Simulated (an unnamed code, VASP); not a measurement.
One calculation of HgTe, two programs

```
Hg Te
1.0
    -3.28925    3.28925    1.43466
     3.28925   -3.28925    1.43466
     3.28925    3.28925   -1.43466
Hg Te
1 1
Direct
  0.25000 0.75000 0.50000
  0.00000 0.00000 0.00000
```

Change from the starting cell: strain +0.080 along x and y, -0.080 along z, atoms carried along.

Alike in both runs: task single point; functional PBEsol; k mesh 18 × 18 × 18; occupations gaussian, width 0.15 eV; no spin polarisation.

|  | VASP | unnamed code |
| --- | --- | --- |
| version | VASP 6.6.1 | unnamed code |
| potentials or method | VASP PAW PBE potentials, release 64 (Hg, Te) | scalar-relativistic, plane waves, PAW |
| plane-wave cutoff (eV) | 520 | 420 |
| valence electrons in the cell | 18 | 36 |

The unnamed code gave:

* gap on the k mesh at the Fermi level (eV): none
* pressure (GPa): -2.5
* traceless stress, the component that is largest in VASP (GPa): 3.17

Problem. Estimate VASP's values.

Solution. gap on the k mesh at the Fermi level (eV): none; pressure (GPa): -2.4; traceless stress, the component that is largest in VASP (GPa): 3.32.

VASP's potentials were made for PBE, not for PBEsol. A gap of «none» marks a metal or a gap that the smearing closes. With one functional, cell and mesh, what is left measures potentials, basis and numerics. VASP's potentials hold 18 valence electrons a cell and the unnamed code's 36, so a difference there can come from the potentials and not from the codes.

Neither program's run includes spin-orbit coupling.

Run times:

|  | VASP | unnamed code |
| --- | --- | --- |
| wall time | not given | 39 s |
| run on | 1 core | 1 thread |
| processor | Intel Xeon Platinum 8259CL (Skylake/Cascade Lake) | AMD EPYC 7R32 (Zen 2) |
| launch command | `mpirun -np 1 vasp_std > vasp.out` | `dft run input.yaml --threads 1 --pin off --max-ram 2560MiB --backend cpu --events-out ev --progress --plain --runs-dir out` |

Each time is that of a single run on a host shared with other jobs, which can slow it. A time includes anything else that the run computed. The unnamed code was a development build. These times show the scale of the cost.
